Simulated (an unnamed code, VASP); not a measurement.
One calculation of Ta2N, two programs

```
Ta N
1.0
     3.02411    0.00000    0.00000
    -1.51206    2.61896    0.00000
     0.00000    0.00000    4.59847
Ta N
2 1
Cartesian
  1.5121 0.8730 3.4322
  0.0000 1.7460 1.1663
  0.0000 0.0000 0.0000
```

Alike in both runs: task single point; functional PBEsol; k mesh 18 × 18 × 10; occupations gaussian, width 0.15 eV; no spin polarisation.

```csv
,VASP,unnamed code
version,VASP 6.6.1,unnamed code
potentials or method,"VASP PAW PBE potentials, release 64 (Ta_sv_GW, N)","scalar-relativistic, plane waves, PAW"
plane-wave cutoff (eV),700,520
valence electrons in the cell,31,31
```

|  | VASP | unnamed code | unnamed code less VASP |
| --- | --- | --- | --- |
| gap on the k mesh at the Fermi level (eV) | none | none | - |
| rms of the force components (eV/Å) | 0.202 | 0.176 | -0.0261 |

VASP's potentials were made for PBE, not for PBEsol, and the unnamed code warns of the same on its side. Atom by atom the forces differ by 0.026 eV/Å (rms over components). A gap of «none» marks a metal or a gap that the smearing closes. With one functional, cell and mesh, what is left measures potentials, basis and numerics.

Neither program's run includes spin-orbit coupling.

Cost of the runs:

|  | VASP | unnamed code |
| --- | --- | --- |
| wall time | not given | 5.3 s |
| run on | 1 core | 2 threads |
| processor | AMD EPYC 9R45 (Zen 5) | Intel Xeon 6975P-C (Granite Rapids) |
| launch command | `mpirun -np 1 vasp_std > vasp.out` | `dft run input.yaml --threads 2 --pin off --max-ram 4096MiB --backend cpu --events-out ev --progress --plain --runs-dir out` |

Each run was timed once on a host shared with other jobs, which can slow it. A time includes anything else that the run computed. The unnamed code was a development build.
